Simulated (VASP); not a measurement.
Input of a VASP 6.6.1 run:

INCAR

```
SYSTEM = AlW14
PREC = Accurate
ENCUT = 400
EDIFF = 1E-6
ISMEAR = 1
SIGMA = 0.1
LREAL = .FALSE.
LASPH = .TRUE.
NELM = 120
ALGO = Normal
ISIF = 2
LWAVE = .FALSE.
LCHARG = .TRUE.
GGA = PS
LELF = .TRUE.
LVHAR = .TRUE.
NBANDS = 112
GGA_COMPAT = .FALSE.
```

The input KPOINTS:

```
Automatic mesh
0
G
  3 3 3
  0 0 0
```

Contents of POSCAR:

```
AlW14
1.0
    6.3684112200      0.0000000000      0.0000000000
    0.0000000000      6.3684112200      0.0000000000
    0.0000000000      0.0000000000      6.3684112200
W Al
14 1
Direct
   -0.0000802200     -0.0006849800     -0.0003633700
    0.0029345800      0.0023317300      0.4964015000
    0.2441378800      0.2435326100      0.7545084700
    0.0029335300      0.4960865700      0.0026512700
    0.2441400100      0.7541887500      0.2438533200
   -0.0007201800      0.4983458200      0.4986637300
    0.2478494600      0.7460717800      0.7463905600
    0.4966842000      0.0023323200      0.0026480900
    0.7547946400      0.2435368100      0.2438565400
    0.4989445100     -0.0013169100      0.4986623200
    0.7466793400      0.2472440100      0.7463966900
    0.4989472100      0.4983463200     -0.0010048600
    0.7466735800      0.7460745400      0.2475652000
    0.7490195400      0.7484197600      0.7487362100
    0.4821687400      0.4815585800      0.4818875400
```

Potentials or basis: VASP PAW PBE potentials, release 64 (W_sv, Al).

Launch:

```bash
$ cat potpaw_PBE.64/W_sv/POTCAR potpaw_PBE.64/Al/POTCAR > POTCAR
$ mpirun -np 1 vasp_std > vasp.out
```

(1) What does it give for the band gap on the k mesh?

(2) Estimate the largest force.

Results:

(1) zero (an odd number of electrons rules out a gap without spin polarisation).

(2) 0.118 eV/Å.

Caveat: the PAW data sets were made with another functional, which shifts forces and pressure a little; spin-orbit coupling is left out, which moves the levels of the heavy elements.

Cost: the PBEsol single point behind this (15 atoms in its input) took 5.9 min of wall time on one MPI rank of virtual AMD Turin. The host was shared with other jobs.
